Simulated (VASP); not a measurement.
# ZrN in VASP: further runs

The runs below take ZrN through single point, with PBE+D3(BJ).

Program: VASP 6.6.1. These are calculated values, not measurements. Logs are shortened: lines on timing, memory, paths and dates and some standing lists are left out, and cuts for length are marked.

### Step 1. The cell of the first run

The cell holds a slab with vacuum, 4 atoms: a = 3.217 Å, b = 3.217 Å, c = 17.996 Å, α = 90.00°, β = 90.00°, γ = 120.00°.

### Step 2. Single point, PBE+D3(BJ), collinear spin

INCAR reads:

```
ALGO = Normal
DIPOL = 0.5 0.5 0.331
EDIFF = 1E-6
ENCUT = 520
GGA = PE
GGA_COMPAT = F
IDIPOL = 3
ISIF = 2
ISMEAR = 0
ISPIN = 2
IVDW = 12
LASPH = T
LCHARG = F
LDIPOL = T
LMAXMIX = 4
LORBIT = 11
LREAL = F
LWAVE = F
MAGMOM = 0 0 0 3
NBANDS = 29
NELM = 200
NELMDL = -8
PREC = Accurate
SIGMA = 0.1
```

KPOINTS reads:

```
k-points
0
Gamma
  9 9 1
```

POSCAR reads:

```
ZrN
1.0
    3.2174032546      0.0000000000      0.0000000000
   -1.6087016273      2.7863529527      0.0000000000
    0.0000000000      0.0000000000     17.9955028745
Zr N
2 2
Direct
    0.3333333333      0.6666666667      0.3609514510
    0.6666666666      0.3333333333      0.2222777562
    0.0000000000      0.0000000000      0.2916146036
    0.5000000000      1.0000000000      0.4486905464
```

Potentials or basis: VASP PAW PBE potentials, release 64 (Zr_sv, N).

Launch:

```
cat potpaw_PBE.64/Zr_sv/POTCAR potpaw_PBE.64/N/POTCAR > POTCAR
mpirun -np 1 vasp_std > vasp.out
```

OUTCAR:

```text
EDIFF = 1E-6
   ENCUT = 520
   GGA = PE
   ISIF = 2
   ISMEAR = 0
   ISPIN = 2
   IVDW = 12
   LASPH = T
   LORBIT = 11
   LREAL = F
   NELM = 200
   NELMDL = -8
   PREC = Accurate
 IVDW          = 12

 ion  position               nearest neighbor table
   1  0.333  0.667  0.361-   4 1.83   3 2.24   3 2.24   3 2.24   2 3.11   2 3.11   2 3.11
   2  0.667  0.333  0.222-   3 2.24   3 2.24   3 2.24   1 3.11   1 3.11   1 3.11
   3  0.000  0.000  0.292-   1 2.24   2 2.24   1 2.24   2 2.24   1 2.24   2 2.24
   4  0.500  0.000  0.449-   1 1.83

  LATTYP: Found a hexagonal cell.
 ALAT       =     3.2174032546
 C/A-ratio  =     5.5931760648

  Lattice vectors:

 A1 = (   3.2174032546,   0.0000000000,   0.0000000000)
 A2 = (  -1.6087016273,   2.7863529527,   0.0000000000)
 A3 = (   0.0000000000,   0.0000000000,  17.9955028745)

Analysis of symmetry for initial positions (statically):
=====================================================================
 Subroutine PRICEL returns:
 Original cell was already a primitive cell.

 Routine SETGRP: Setting up the symmetry group for a
 hexagonal supercell.

 Subroutine GETGRP returns: Found  2 space group operations
 (whereof  2 operations were pure point group operations)
 out of a pool of 24 trial point group operations.

The static configuration has the point symmetry C_1h.

Analysis of symmetry for dynamics (positions and initial velocities):
=====================================================================
 Subroutine PRICEL returns:
 Original cell was already a primitive cell.

 Routine SETGRP: Setting up the symmetry group for a
 hexagonal supercell.

 Subroutine GETGRP returns: Found  2 space group operations
 (whereof  2 operations were pure point group operations)
 out of a pool of 24 trial point group operations.

The dynamic configuration has the point symmetry C_1h.

Analysis of structural, dynamic, and magnetic symmetry:
=====================================================================
 Subroutine PRICEL returns:
 Original cell was already a primitive cell.

 Routine SETGRP: Setting up the symmetry group for a
 hexagonal supercell.

 Subroutine GETGRP returns: Found  2 space group operations
 (whereof  2 operations were pure point group operations)
 out of a pool of 24 trial point group operations.

The overall configuration has the point symmetry C_1h.

 Subroutine INISYM returns: Found  2 space group operations
 (whereof  2 operations are pure point group operations),
 and found     1 'primitive' translations

----------------------------------------------------------------------------------------

                                     Primitive cell

  volume of cell :     161.3265

  direct lattice vectors                    reciprocal lattice vectors
     3.217403255  0.000000000  0.000000000     0.310809656  0.179446039  0.000000000
    -1.608701627  2.786352953  0.000000000     0.000000000  0.358892078  0.000000000
     0.000000000  0.000000000 17.995502875     0.000000000  0.000000000  0.055569439

  length of vectors
     3.217403255  3.217403255 17.995502875     0.358892078  0.358892078  0.055569439

  position of ions in fractional coordinates (direct lattice)
     0.333333333  0.666666667  0.360951451
     0.666666667  0.333333333  0.222277756
     0.000000000  0.000000000  0.291614604
     0.500000000  0.000000000  0.448690546

  ion indices of the primitive-cell ions
   primitive index   ion index
                 1           1
                 2           2
                 3           3
                 4           4

----------------------------------------------------------------------------------------

 KPOINTS: k-points

Automatic generation of k-mesh.
 Grid dimensions read from file:
 generate k-points for:    9    9    1

 Generating k-lattice:

  Cartesian coordinates                     Fractional coordinates (reciprocal lattice)
     0.034534406  0.019938449  0.000000000     0.111111111  0.000000000  0.000000000
     0.000000000  0.039876898  0.000000000     0.000000000  0.111111111  0.000000000
     0.000000000  0.000000000  0.055569439     0.000000000  0.000000000  1.000000000

  Length of vectors
     0.039876898  0.039876898  0.055569439

  Shift w.r.t. Gamma in fractional coordinates (k-lattice)
     0.000000000  0.000000000  0.000000000

 Subroutine IBZKPT returns following result:
 ===========================================

 Found     25 irreducible k-points:

 Following reciprocal coordinates:
            Coordinates               Weight
  0.000000  0.000000  0.000000      1.000000
  0.111111  0.000000  0.000000      4.000000
  0.000000  0.111111  0.000000      2.000000
  0.222222  0.000000  0.000000      4.000000
  0.000000  0.222222  0.000000      2.000000
  0.333333  0.000000  0.000000      4.000000
[... 16 lines left out ...]
 -0.222222 -0.444444  0.000000      4.000000
  0.444444  0.333333  0.000000      4.000000
   k-points           NKPTS =     25   k-points in BZ     NKDIM =     25   number of bands    NBANDS=     29
   number of dos      NEDOS =    301   number of ions     NIONS =      4
   total plane-waves  NPLWV =  80640
   dimension x,y,z NGX =    24 NGY =   24 NGZ =  140
   dimension x,y,z NGXF=    48 NGYF=   48 NGZF=  280
   ions per type =               2   2
   NGX,Y,Z   is equivalent  to a cutoff of  12.40, 12.40, 12.93 a.u.
   NGXF,Y,Z  is equivalent  to a cutoff of  24.80, 24.80, 25.87 a.u.
 SYSTEM =  unknown system
   PREC   = accura    normal or accurate (medium, high low for compatibility)
   ISTART =      0    job   : 0-new  1-cont  2-samecut
   ICHARG =      2    charge: 1-file 2-atom 10-const
   ISPIN  =      2    spin polarized calculation?
   LNONCOLLINEAR =      F non collinear calculations
   LSORBIT =      F    spin-orbit coupling
   LASPH  =      T    aspherical Exc in radial PAW
   ENCUT  =  520.0 eV  38.22 Ry    6.18 a.u.   5.98  5.98 33.46*2*pi/ulx,y,z
   NELM   =    200;   NELMIN=  2; NELMDL= -8     # of ELM steps
   EDIFF  = 0.1E-05   stopping-criterion for ELM
   LREAL  =      F    real-space projection
   EDIFFG = 0.1E-04   stopping-criterion for IOM
   NSW    =      0    number of steps for IOM
   IBRION =     -1    ionic relax: 0-MD 1-quasi-New 2-CG
   NFREE  =      0    steps in history (QN), initial steepest desc. (CG)
   ISIF   =      2    stress and relaxation
   ISYM   =      2    0-nonsym 1-usesym 2-fastsym
   POTIM  = 0.5000    time-step for ionic-motion
   TEBEG  =    0.0;   TEEND  =   0.0 temperature during run
   PSTRESS=    0.0 pullay stress
   NELECT =      34.0000    total number of electrons
   NUPDOWN=      -1.0000    fix difference up-down
   EMIN   =  10.00;   EMAX   =-10.00  energy-range for DOS
   EFERMI =   0.00;   METHOD = LEGACY
   ISMEAR =     0;   SIGMA  =   0.10  broadening in eV -4-tet -1-fermi 0-gaus
   EFERMI_NEDOS =   21; number of points for ismear=-14 and -15
   IALGO  =     38    algorithm
   IMIX   =      4    mixing-type and parameters
     AMIX     =   0.40;   BMIX     =  1.00
     AMIX_MAG =   1.60;   BMIX_MAG =  1.00
  volume/ion in A,a.u.               =      40.33       272.17
  Fermi-wavevector in a.u.,A,eV,Ry     =   0.974240  1.841047 12.913881  0.949143
  Thomas-Fermi vector in A             =   2.104684
   LORBIT       =     11    0 simple, 1 ext, 2 COOP (PROOUT), +10 PAW based schemes
   GGA     = PE    functional components
   LHFCALC =     F    Hartree Fock is set to
   AEXX    =    0.0000 exact exchange contribution
   IVDW    =    12    specifies the selected vdW correction
   LEPSILON=     F    determine dielectric tensor
   LRPA    =     F    only Hartree local field effects (RPA)
 spin polarized calculation
 Gauss-broadening in eV      SIGMA  =   0.10
  energy-cutoff  :      520.00
  volume of cell :      161.33
 maximum number of plane-waves:      4376
   NGX = 11   NGY = 11   NGZ = 67

 dipolmoment           0.000000      0.000000     -0.097784 electrons x Angstroem

 number of electron      34.0000003 magnetization       1.8711239

 dipolmoment           0.000000      0.000000      0.172405 electrons x Angstroem

 Free energy of the ion-electron system (eV)
  ---------------------------------------------------
  ext. energy  EPLUGINS =         0.00000000
  ---------------------------------------------------
  free energy    TOTEN  =       -33.85506351 eV

  energy without entropy =      -33.84126397  energy(sigma->0) =      -33.84816374

 E-fermi :  -0.8093     XC(G=0):  -4.8650

 val. band max:       -0.8284359623   @ k =  -0.1111   0.3333   0.0000
 cond. band min:      -0.7992252355   @ k =   0.2222   0.1111   0.0000
 fundamental gap:      0.0292107268
 Fermi energy:        -0.8092858533

 spin component 1

 k-point     1 :       0.0000    0.0000    0.0000
  band No.  band energies     occupation
      1     -50.0219      1.00000
      2     -48.9757      1.00000
      3     -28.5309      1.00000
      4     -27.6800      1.00000
      5     -27.6729      1.00000
      6     -27.4278      1.00000
[... 757 lines left out ...]
     28       7.0557      0.00000
     29       7.8675      0.00000

 [... further k-points ...]

 spin component 2

 k-point     1 :       0.0000    0.0000    0.0000
  band No.  band energies     occupation
      1     -49.7225      1.00000
      2     -48.9617      1.00000
      3     -28.2408      1.00000
      4     -27.3449      1.00000
      5     -27.3422      1.00000
      6     -27.2899      1.00000
[... 757 lines left out ...]
     28       7.7028      0.00000
     29       8.2459      0.00000

 [... further k-points ...]

------------------------ aborting loop because EDIFF is reached ----------------------------------------

 vacuum level on the upper side and lower side of the slab       (xc-potential included)         1.712        -1.839

 Edisp (eV)   -1.00962

 E8    (eV) :    -0.4784

  FORCE on cell =-STRESS in cart. coord.  units (eV):
  Direction    XX          YY          ZZ          XY          YZ          ZX
  --------------------------------------------------------------------------------------
  -------------------------------------------------------------------------------------
  Total       1.85458     2.58888     2.97325     0.00000     4.96946     0.00000
  in kB      18.41830    25.71092    29.52820     0.00000    49.35303     0.00000
  external pressure =       24.55 kB  Pullay stress =        0.00 kB

 VOLUME and BASIS-vectors are now :
 -----------------------------------------------------------------------------
  energy-cutoff  :      520.00
  volume of cell :      161.33
      direct lattice vectors                 reciprocal lattice vectors
     3.217403255  0.000000000  0.000000000     0.310809656  0.179446039  0.000000000
    -1.608701627  2.786352953  0.000000000     0.000000000  0.358892078  0.000000000
     0.000000000  0.000000000 17.995502875     0.000000000  0.000000000  0.055569439

 POSITION                                       TOTAL-FORCE (eV/Angst)
 -----------------------------------------------------------------------------------
     -0.00000      1.85757      6.49550         0.000000     -1.305548      1.407309
      1.60870      0.92878      4.00000         0.000000     -0.153626     -0.778883
      0.00000      0.00000      5.24775         0.000000     -0.808127     -0.731571
      1.60870      0.00000      8.07441         0.000000      2.267301      0.103145
 -----------------------------------------------------------------------------------
    total drift:                                0.000001      0.000020      0.000061

  FREE ENERGIE OF THE ION-ELECTRON SYSTEM (eV)
  ---------------------------------------------------
  free  energy   TOTEN  =       -34.8646852834 eV

  energy  without entropy=      -34.8508857448  energy(sigma->0) =      -34.85778551

 vacuum level on the upper side and lower side of the slab         6.714         3.174

 total charge

# of ion       s       p       d       tot
------------------------------------------
    1        2.177   6.033   1.964  10.174
    2        2.178   5.998   1.689   9.864
    3        1.256   2.484   0.000   3.740
    4        1.336   2.194   0.000   3.530
--------------------------------------------------
tot          6.946  16.709   3.653  27.308

 magnetization (x)

# of ion       s       p       d       tot
------------------------------------------
    1        0.014   0.019  -0.007   0.026
    2        0.020   0.043   0.412   0.476
    3        0.003   0.027   0.000   0.031
    4        0.021   0.543   0.000   0.564
--------------------------------------------------
tot          0.059   0.632   0.405   1.097
```

Wall time 15 min (1 thread of Oxide Virtual Turin-like, shared host); peak memory 0.4 GiB.

What came out:

```yaml
Free_energy: -34.8647 eV
Largest_force: 2.270 eV/Å
Net_moment: 1.87 μB per cell
Site_moments: Zr +0.03, +0.48; N +0.03, +0.56 μB
Valence_electrons_inside_the_program's_atomic_spheres: Zr 10.17, 9.86; N 3.74, 3.53
Dispersion_energy_per_atom: -0.252 eV
```

Forces on the atoms (eV/Å):
```
Zr   0.000 -1.306  1.407
Zr   0.000 -0.154 -0.779
N    0.000 -0.808 -0.732
N    0.000  2.267  0.103
```

Levels at points of the mesh, in eV from the Fermi level:
Spin up:
| k point | band 16 | band 17 | band 18 | band 19 | band 20 | band 21 |
| --- | --- | --- | --- | --- | --- | --- |
| (0.00, 0.00, 0.00) | -1.09 | -0.90 | 0.51 | 0.85 | 1.17 | 2.49 |
Spin down:
| k point | band 12 | band 13 | band 14 | band 15 | band 16 | band 17 | band 18 | band 19 | band 20 | band 21 |
| --- | --- | --- | --- | --- | --- | --- | --- | --- | --- | --- |
| (0.00, 0.00, 0.00) | -4.62 | -4.61 | -1.53 | -0.45 | -0.42 | -0.17 | 0.85 | 1.35 | 1.74 | 2.79 |

### Step 3. Single point, PBE+D3(BJ), collinear spin

INCAR reads:

```
  PREC = Accurate
  ENCUT = 520
  EDIFF = 1E-6
  ISMEAR = 0
  SIGMA = 0.1
  LREAL = False
  LASPH = True
  NELM = 200
  ALGO = Normal
  ISIF = 2
  LWAVE = False
  LCHARG = True
  ISPIN = 2
  MAGMOM = 0 0 0 3
  LORBIT = 11
  LMAXMIX = 4
  LDIPOL = True
  IDIPOL = 3
  DIPOL = 0.5 0.5 0.331
  GGA = PE
  IVDW = 12
  LELF = True
  LVHAR = True
  LVACPOTAV = True
  NBANDS = 29
  GGA_COMPAT = False
  NELMDL = -8
```

KPOINTS reads:

```
Automatic mesh
0
Gamma
  9 9 1
```

POSCAR reads:

```
ZrN
1.0
    3.2174032546      0.0000000000      0.0000000000
   -1.6087016273      2.7863529527      0.0000000000
    0.0000000000      0.0000000000     17.9955028745
Zr N
2 2
Direct
    0.3333333333      0.6666666666      0.3609514510
    0.6666666667      0.3333333333      0.2222777562
    0.0000000000      0.0000000000      0.2916146036
    0.6666666667      0.8333333333      0.4494828002
```

Potentials or basis: VASP PAW PBE potentials, release 64 (Zr_sv, N).

Launch:

```
cat potpaw_PBE.64/Zr_sv/POTCAR potpaw_PBE.64/N/POTCAR > POTCAR
mpirun -np 1 vasp_std > vasp.out
```

Wall time 13 min (1 thread of Oxide Virtual Turin-like, shared host); peak memory 0.4 GiB.

It converged, with:

- Free energy: -34.7106 eV
- Largest force: 2.383 eV/Å
- Net moment: 1.85 μB per cell
- Site moments: Zr -0.00, +0.47; N +0.03, +0.59 μB
- Valence electrons inside the program's atomic spheres: Zr 10.17, 9.86; N 3.74, 3.52
- Dispersion energy per atom: -0.252 eV

Forces in eV/Å, atoms in the order of the input:
```
Zr  -1.453 -0.839  1.692
Zr   0.063  0.037 -0.578
N   -0.290 -0.168 -1.200
N    1.681  0.970  0.086
```

Levels at points of the mesh, in eV from the Fermi level:
Spin up:
| k point | band 14 | band 15 | band 16 | band 17 | band 18 | band 19 | band 20 | band 21 | band 22 | band 23 |
| --- | --- | --- | --- | --- | --- | --- | --- | --- | --- | --- |
| (0.00, 0.00, 0.00) | -2.15 | -1.91 | -1.08 | -0.57 | 0.63 | 0.76 | 1.00 | 2.47 | 2.53 | 2.99 |
Spin down:
```csv
k point,band 12,band 13,band 14,band 15,band 16,band 17,band 18,band 19,band 20,band 21
"(0.00, 0.00, 0.00)",-4.67,-4.65,-1.43,-0.80,-0.21,0.08,1.14,1.16,1.51,2.72
```
